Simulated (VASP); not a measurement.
# Ca3ZnSe4 (P-43m) in VASP: single point with PBE

Aim: the single point of Ca3ZnSe4 with PBE.

Program: VASP 6.6.1. These are calculated values, not measurements. Logs are shortened: lines on timing, memory, paths and dates and some standing lists are left out, and cuts for length are marked.

### Step 1. The cell of the first run

Symmetry: P-43m, No. 215, cubic system. The conventional cell has a = 6.382 Å, b = 6.382 Å, c = 6.382 Å, α = 90.00°, β = 90.00°, γ = 90.00°. Ca (site symmetry -42m) has 4 Se at 2.84 Å within 3.7 Å. Within 3.4 Å of Zn (site symmetry -43m) lie 4 Se at 2.54 Å. Within 3.4 Å of Se (site symmetry 3m) lie 1 Zn at 2.54 Å and 3 Ca at 2.84 Å.

### Step 2. Single point, PBE

The input, INCAR:

```
SYSTEM = Ca3ZnSe4
PREC = Accurate
ENCUT = 500
EDIFF = 1E-6
ISMEAR = 0
SIGMA = 0.01
LREAL = .FALSE.
LASPH = .TRUE.
NELM = 120
ALGO = Normal
ISIF = 2
LWAVE = .FALSE.
LCHARG = .FALSE.
GGA = PE
NBANDS = 43
GGA_COMPAT = .FALSE.
```

The input, KPOINTS:

```
regular mesh
0
G
  4 4 4
  0 0 0
```

The input, POSCAR:

```
Ca3ZnSe4
1.0
    6.3818300000      0.0000000000      0.0000000000
    0.0000000000      6.3818300000      0.0000000000
    0.0000000000      0.0000000000      6.3818300000
Ca Zn Se
3 1 4
Direct
    0.0000000000      0.5000000000      0.5000000000
    0.5000000000      0.5000000000      0.0000000000
    0.5000000000      0.0000000000      0.5000000000
    0.0000000000      0.0000000000      0.0000000000
    0.7699100000      0.7699100000      0.2300900000
    0.7699100000      0.2300900000      0.7699100000
    0.2300900000      0.7699100000      0.7699100000
    0.2300900000      0.2300900000      0.2300900000
```

Potentials or basis: VASP PAW PBE potentials, release 64 (Ca_sv, Zn, Se).

Started as:

```console
$ cat potpaw_PBE.64/Ca_sv/POTCAR potpaw_PBE.64/Zn/POTCAR potpaw_PBE.64/Se/POTCAR > POTCAR
$ mpirun -np 1 vasp_std > vasp.out
```

OUTCAR:

```text
SYSTEM = Ca3ZnSe4
   PREC = Accurate
   ENCUT = 500
   EDIFF = 1E-6
   ISMEAR = 0
   LREAL = .FALSE.
   LASPH = .TRUE.
   NELM = 120
   ISIF = 2
   GGA = PE

 ion  position               nearest neighbor table
   1  0.000  0.500  0.500-   5 2.84   6 2.84   7 2.84   8 2.84
   2  0.500  0.500  0.000-   5 2.84   6 2.84   7 2.84   8 2.84
   3  0.500  0.000  0.500-   5 2.84   6 2.84   7 2.84   8 2.84
   4  0.000  0.000  0.000-   5 2.54   6 2.54   7 2.54   8 2.54
   5  0.770  0.770  0.230-   4 2.54   2 2.84   3 2.84   1 2.84
   6  0.770  0.230  0.770-   4 2.54   2 2.84   3 2.84   1 2.84
   7  0.230  0.770  0.770-   4 2.54   2 2.84   3 2.84   1 2.84
   8  0.230  0.230  0.230-   4 2.54   2 2.84   3 2.84   1 2.84

  LATTYP: Found a simple cubic cell.
 ALAT       =     6.3818300000

  Lattice vectors:

 A1 = (   6.3818300000,   0.0000000000,   0.0000000000)
 A2 = (   0.0000000000,   6.3818300000,   0.0000000000)
 A3 = (   0.0000000000,   0.0000000000,   6.3818300000)

Analysis of symmetry for initial positions (statically):
=====================================================================
 Subroutine PRICEL returns:
 Original cell was already a primitive cell.

 Routine SETGRP: Setting up the symmetry group for a
 simple cubic supercell.

 Subroutine GETGRP returns: Found 24 space group operations
 (whereof 24 operations were pure point group operations)
 out of a pool of 48 trial point group operations.

The static configuration has the point symmetry T_d .

Analysis of symmetry for dynamics (positions and initial velocities):
=====================================================================
 Subroutine PRICEL returns:
 Original cell was already a primitive cell.

 Routine SETGRP: Setting up the symmetry group for a
 simple cubic supercell.

 Subroutine GETGRP returns: Found 24 space group operations
 (whereof 24 operations were pure point group operations)
 out of a pool of 48 trial point group operations.

The dynamic configuration has the point symmetry T_d .

 Subroutine INISYM returns: Found 24 space group operations
 (whereof 24 operations are pure point group operations),
 and found     1 'primitive' translations

----------------------------------------------------------------------------------------

                                     Primitive cell

  volume of cell :     259.9176

  direct lattice vectors                    reciprocal lattice vectors
     6.381830000  0.000000000  0.000000000     0.156694867  0.000000000  0.000000000
     0.000000000  6.381830000  0.000000000     0.000000000  0.156694867  0.000000000
[... 91 lines left out ...]
   TEBEG  =    0.0;   TEEND  =   0.0 temperature during run
   PSTRESS=    0.0 pullay stress
   NELECT =      66.0000    total number of electrons
   NUPDOWN=      -1.0000    fix difference up-down
   EMIN   =  10.00;   EMAX   =-10.00  energy-range for DOS
   EFERMI =   0.00;   METHOD = LEGACY
   ISMEAR =     0;   SIGMA  =   0.01  broadening in eV -4-tet -1-fermi 0-gaus
   EFERMI_NEDOS =   21; number of points for ismear=-14 and -15
   IALGO  =     38    algorithm
   IMIX   =      4    mixing-type and parameters
     AMIX     =   0.40;   BMIX     =  1.00
     AMIX_MAG =   1.60;   BMIX_MAG =  1.00
  volume/ion in A,a.u.               =      32.49       219.25
  Fermi-wavevector in a.u.,A,eV,Ry     =   1.036679  1.959039 14.622223  1.074703
  Thomas-Fermi vector in A             =   2.171081
   LORBIT       =      0    0 simple, 1 ext, 2 COOP (PROOUT), +10 PAW based schemes
   GGA     = PE    functional components
   LHFCALC =     F    Hartree Fock is set to
   AEXX    =    0.0000 exact exchange contribution
   IVDW    =     0    specifies the selected vdW correction
   LEPSILON=     F    determine dielectric tensor
   LRPA    =     F    only Hartree local field effects (RPA)
 non-spin polarized calculation
 Gauss-broadening in eV      SIGMA  =   0.01
  energy-cutoff  :      500.00
  volume of cell :      259.92
 maximum number of plane-waves:      6704
 NGX is ok and might be reduce to    48

 number of electron      66.0000013 magnetization

 Free energy of the ion-electron system (eV)
  ---------------------------------------------------
  ext. energy  EPLUGINS =         0.00000000
  ---------------------------------------------------
  free energy    TOTEN  =       -32.53295347 eV

  energy without entropy =      -32.53295347  energy(sigma->0) =      -32.53295347

 E-fermi :   0.1645     XC(G=0):  -7.8983

 val. band max:        0.0320757906   @ k =   0.5000   0.0000   0.0000
 cond. band min:       2.0675959346   @ k =   0.0000   0.0000   0.0000
 fundamental gap:      2.0355201440
 Fermi energy:         0.1644678689

 k-point     1 :       0.0000    0.0000    0.0000
  band No.  band energies     occupation
      1     -39.3178      2.00000
      2     -39.3153      2.00000
      3     -39.3153      2.00000
      4     -20.4110      2.00000
      5     -20.4110      2.00000
      6     -20.4110      2.00000
[... 449 lines left out ...]
     42       5.4316      0.00000
     43       5.4884      0.00000

------------------------ aborting loop because EDIFF is reached ----------------------------------------

  FORCE on cell =-STRESS in cart. coord.  units (eV):
  Direction    XX          YY          ZZ          XY          YZ          ZX
  --------------------------------------------------------------------------------------
  -------------------------------------------------------------------------------------
  Total       -0.0100314     -0.0100314     -0.0100314      0.0000000     -0.0000000      0.0000000
  in kB       -0.0618351     -0.0618351     -0.0618351      0.0000000     -0.0000000      0.0000000
  external PRESSURE =      -0.0618351 kB  Pullay stress =       0.0000000 kB

 VOLUME and BASIS-vectors are now :
 -----------------------------------------------------------------------------
  energy-cutoff  :      500.00
  volume of cell :      259.92
      direct lattice vectors                 reciprocal lattice vectors
     6.381830000  0.000000000  0.000000000     0.156694867  0.000000000  0.000000000
     0.000000000  6.381830000  0.000000000     0.000000000  0.156694867  0.000000000
     0.000000000  0.000000000  6.381830000     0.000000000  0.000000000  0.156694867

 POSITION                                       TOTAL-FORCE (eV/Angst)
 -----------------------------------------------------------------------------------
      0.00000      3.19091      3.19091        -0.000000     -0.000000     -0.000000
      3.19091      3.19091      0.00000        -0.000000     -0.000000      0.000000
      3.19091      0.00000      3.19091        -0.000000     -0.000000      0.000000
      0.00000      0.00000      0.00000        -0.000000     -0.000000      0.000000
      4.91343      4.91343      1.46840         0.015414      0.015414     -0.015414
      4.91343      1.46840      4.91343         0.015414     -0.015414      0.015414
      1.46840      4.91343      4.91343        -0.015414      0.015414      0.015414
      1.46840      1.46840      1.46840        -0.015414     -0.015414     -0.015414
 -----------------------------------------------------------------------------------
    total drift:                                0.000000      0.000000      0.000000

  FREE ENERGIE OF THE ION-ELECTRON SYSTEM (eV)
  ---------------------------------------------------
  free  energy   TOTEN  =       -32.5329534650 eV

  energy  without entropy=      -32.5329534650  energy(sigma->0) =      -32.53295347
```

stdout:

```text
POSCAR found type information on POSCAR CaZnSe
 POSCAR found :  3 types and       8 ions
 scaLAPACK will be used
 LDA part: xc-table for (Slater+PW92), standard interpolation
 POSCAR, INCAR and KPOINTS ok, starting setup
 FFT: planning ... GRIDC
 FFT: planning ... GRID_SOFT
 FFT: planning ... GRID
 WAVECAR not read
 entering main loop
```

Wall time 90 s (1 thread of Intel Xeon 8481C, shared host); peak memory 0.37 GiB.

Results:

```yaml
Free_energy: -32.5330 eV
Pressure: 0.0 GPa
Largest_force: 0.027 eV/Å
Band_gap_on_the_k_mesh: 2.04 eV (least direct gap 2.10 eV)
```

Forces on the atoms (eV/Å):
```
Ca   0.000  0.000  0.000
Ca   0.000  0.000  0.000
Ca   0.000  0.000  0.000
Zn   0.000  0.000  0.000
Se   0.015  0.015 -0.015
Se   0.015 -0.015  0.015
Se  -0.015  0.015  0.015
Se  -0.015 -0.015 -0.015
```

Levels at points of the mesh, in eV from the valence-band top:
```
           k point  band 29  band 30  band 31  band 32  band 33  band 34  band 35  band 36  band 37  band 38
(0.00, 0.00, 0.00)    -0.16    -0.16    -0.07    -0.07    -0.07     2.04     3.50     3.50     3.50     3.87
(0.50, 0.00, 0.00)    -0.83    -0.20    -0.20     0.00     0.00     3.80     3.82     3.85     3.85     4.52
(0.50, 0.50, 0.00)    -0.34    -0.15    -0.12    -0.12    -0.04     3.77     4.17     4.39     4.39     4.83
(0.50, 0.50, 0.50)    -0.14    -0.14    -0.09    -0.09    -0.09     2.78     4.76     4.76     4.76     5.28
```

A k mesh can miss the band edges.
